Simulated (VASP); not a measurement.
Input of a VASP 6.6.1 run:

INCAR

```
PREC = Accurate
ENCUT = 520
EDIFF = 1E-8
ISMEAR = -1
SIGMA = 0.05
LREAL = F
LASPH = T
NELM = 60
ALGO = Normal
ISIF = 2
LWAVE = F
LCHARG = F
GGA = PE
LEFG = T
NBANDS = 13
```

KPOINTS

```
regular mesh
0
Gamma
  13 13 13
```

POSCAR

```
Ge
1.0
    2.7300352061      0.0000000000      0.0000000000
    0.0000000000      2.7300352061      0.0000000000
    0.0000000000      0.0000000000      2.7300352061
Ge
1
Direct
    0.0000000000      0.0000000000      0.0000000000
```

Potentials or basis: VASP PAW PBE potentials, release 64 (Ge_d).

Run with:

```sh
$ cat potpaw_PBE.64/Ge_d/POTCAR > POTCAR
$ mpirun -np 1 vasp_std > vasp.out
```

**Question.** Predict the pressure.

**Answer.** -1.2 GPa.

**Question.** Predict the band gap on the k mesh.

**Answer.** Zero (band 7 reaches 12.17 eV, above the bottom of band 8 at 3.49 eV).

Caveat: without QUAD_EFG the Cq values of the log hold for a quadrupole moment of 1 mb, not for the nuclei.

Timing: the VASP run behind this took 25 s of wall time on one MPI rank of Intel Xeon 8259CL. The host was shared with other jobs, which can slow a run.
